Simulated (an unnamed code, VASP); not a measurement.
**Two plane-wave programs on Si**

File POSCAR:

```
Si
1.0
   -0.0506090239      2.7259522496      2.7259522496
    2.7259522496     -0.0506090239      2.7259522496
    2.7259522496      2.7259522496     -0.0506090239
Si
2
Direct
   -0.0011050607     -0.0011050607     -0.0011050607
    0.2511050607      0.2511050607      0.2511050607
```

Contents of INCAR.step1:

```
ALGO = Normal ; EDIFF = 1E-5
ENCUT = 520 ; GGA = PE
ISIF = 2 ; ISMEAR = 0
LASPH = True ; LCHARG = False
LREAL = False ; LWAVE = True
NBANDS = 11 ; NELM = 60
PREC = Accurate ; SIGMA = 0.01
```

INCAR.step2

```
ALGO = Normal ; EDIFF = 1E-6
ENCUT = 520 ; GGA = PE
HFSCREEN = 0.2079 ; ISIF = 2
ISMEAR = 0 ; ISTART = 1
LASPH = True ; LCHARG = False
LHFCALC = True ; LREAL = False
LWAVE = False ; NBANDS = 11
NELM = 60 ; PREC = Accurate
PRECFOCK = Normal ; SIGMA = 0.01
```

KPOINTS

```
k-points
0
Gamma
  6 6 6
```

Input for the unnamed code:

```yaml
crystal:
  lattice:
    - [-0.0506090239, 2.7259522496, 2.7259522496]
    - [2.7259522496, -0.0506090239, 2.7259522496]
    - [2.7259522496, 2.7259522496, -0.0506090239]
  atoms:
    - { symbol: Si, position: [-0.0011050607, -0.0011050607, -0.0011050607] }
    - { symbol: Si, position: [0.2511050607, 0.2511050607, 0.2511050607] }
kpoints:
  mp_grid: { grid: [6, 6, 6] }
  band_path:
    path:
      - [0.0, 0.0, 0.0]
      - [0.5, 0.0, 0.5]
      - [0.625, 0.25, 0.625]
      - [0.375, 0.375, 0.75]
      - [0.5, 0.5, 0.5]
      - [0.5, 0.25, 0.75]
      - [0.0, 0.427083, 0.427083]
    npoints: 1
hamiltonian:
  xc: hse06
scf:
  occupations: { method: fixed }
  n_extra_bands: 4
output:
  forces: true
  stress: true
  eigenvalues: true
  write_density: true
  write_potential: true
  elf: true
  volumetric_format: npy
```

Change from the starting cell: epitaxial_111 strain +2.0%.

Alike in both runs: task single point; functional HSE06; k mesh 6 × 6 × 6; no spin polarisation.

|  | VASP | unnamed code |
| --- | --- | --- |
| version | VASP 6.6.1 | unnamed code |
| potentials or method | VASP PAW PBE potentials, release 64 (Si) | plane waves, PAW |
| plane-wave cutoff (eV) | 520 | 420 |
| occupations | gaussian, width 0.01 eV | fixed |
| valence electrons in the cell | 8 | 8 |

|  | VASP | unnamed code | unnamed code less VASP |
| --- | --- | --- | --- |
| gap on the k mesh at the Fermi level (eV) | 1.08 | 1.07 | -0.010 |
| pressure (GPa) | -3.4 | -3.1 | +0.31 |
| traceless stress, the component that is largest in VASP (GPa) | 1.45 | 1.44 | -0.007 |

The unnamed code's warnings: stress exchange threshold loose, stress scf threshold loose.

How long it took:

|  | unnamed code | VASP |
| --- | --- | --- |
| wall time | 15 s | not given |
| run on | 2 threads | 1 core |
| processor | AMD EPYC 7R13 (Zen 3) | Intel Xeon 8259CL |
| GPUs | 1 NVIDIA H100 GPU | none |
| launch command | not recorded | `mpirun -np 1 vasp_std > vasp.out` |

Each run was timed once on a host shared with other jobs, which can slow it. A time includes anything else that the run computed. The unnamed code was a development build. These times show the scale of the cost.
